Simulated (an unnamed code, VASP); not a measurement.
# ZrS2: VASP beside the unnamed code

```
CELL_PARAMETERS angstrom
3.90440 0.00000 0.00000
-1.95220 3.38131 0.00000
0.00000 0.00000 32.00000
ATOMIC_POSITIONS crystal
Zr 0.00000 0.00000 0.50000
S 0.33333 0.66667 0.54165
S 0.66667 0.33333 0.45835
```

Change from the starting cell: biaxial strain +0.070, atoms relaxed.

Alike in both runs: functional PBE; dispersion D3(BJ); k mesh 9 × 9 × 1; occupations gaussian, width 0.02 eV; no spin polarisation.

The unnamed code relaxed the structure, and its values are those at the end. VASP's run is a single point on that final structure, the one shown.

|  | VASP | unnamed code |
| --- | --- | --- |
| version | VASP 6.6.1 | unnamed code |
| potentials or method | VASP PAW PBE potentials, release 64 (Zr_sv, S), cutoff 400 eV | scalar-relativistic, plane waves, PAW |
| valence electrons in the cell | 24 | 24 |

```tsv
	VASP	unnamed code	unnamed code less VASP
gap on the k mesh at the Fermi level (eV)	1.63	1.63	-0.005
least direct gap on the mesh (eV)	1.72	1.72	-0.002
rms of the force components (eV/Å)	0.004	0.001	-0.0036
```

The unnamed code's warnings: stress scf threshold loose.

Run times:

|  | VASP | unnamed code |
| --- | --- | --- |
| wall time | not given | 51 s |
| run on | 1 core | 1 thread |
| processor | AMD EPYC 9R45 (Zen 5) | not recorded |
| launch command | `mpirun -np 1 vasp_std > vasp.out` | `dft run input.yaml --threads 1 --pin off --max-ram 3072MiB --backend cpu --events-out ev --progress --plain --runs-dir out` |

Each run was timed once on a shared host, so it is rough. The unnamed code's time covers its whole relaxation, of 5 steps. The unnamed code was a development build.
